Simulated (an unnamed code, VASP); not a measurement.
## Two plane-wave programs on C

```xyz
2
Lattice="1.2225 0.7058 3.3060 -1.2225 0.7058 3.3060 0.0000 -1.4116 3.3060" Properties=species:S:1:pos:R:3 pbc="T T T"
C    -0.1496    0.4969    1.6117
C     0.1496   -0.4969    8.3063
```

Change from the starting cell: all atoms moved at random, sigma 0.25 Å a component.

Alike in both runs: task single point; functional LDA; k mesh 12 × 12 × 12; occupations gaussian, width 0.05 eV; no spin polarisation.

|  | VASP | unnamed code |
| --- | --- | --- |
| version | VASP 6.6.1 | unnamed code |
| potentials or method | VASP PAW LDA potentials, release 64 (C) | scalar-relativistic, plane waves, PAW |
| plane-wave cutoff (eV) | 520 | 420 |
| valence electrons in the cell | 8 | 8 |

The unnamed code gave:

| Property | Result |
| --- | --- |
| gap on the k mesh at the Fermi level (eV) | 0.43 |
| least direct gap on the mesh (eV) | 0.95 |
| rms of the force components (eV/Å) | 31.988 |

Q: What did VASP give for the same quantities?

A: gap on the k mesh at the Fermi level (eV): 0.46; least direct gap on the mesh (eV): 1.00; rms of the force components (eV/Å): 32.921.

LDA's correlation is that of Perdew and Zunger in VASP and of Perdew and Wang (1992) in the unnamed code. Atom by atom the forces differ by 0.934 eV/Å (rms over components).

Time and hardware:

- unnamed code: 17 s of wall time on 1 thread of an Intel Xeon Platinum 8259CL (Skylake/Cascade Lake), started by `dft run input.yaml --threads 1 --pin off --max-ram 2560MiB --backend cpu --events-out ev --progress --plain --runs-dir out`.

Each time is that of a single run on a host shared with other jobs, which can slow it. A run may also have computed things that aren't shown. The unnamed code was a development build. These times show the scale of the cost.
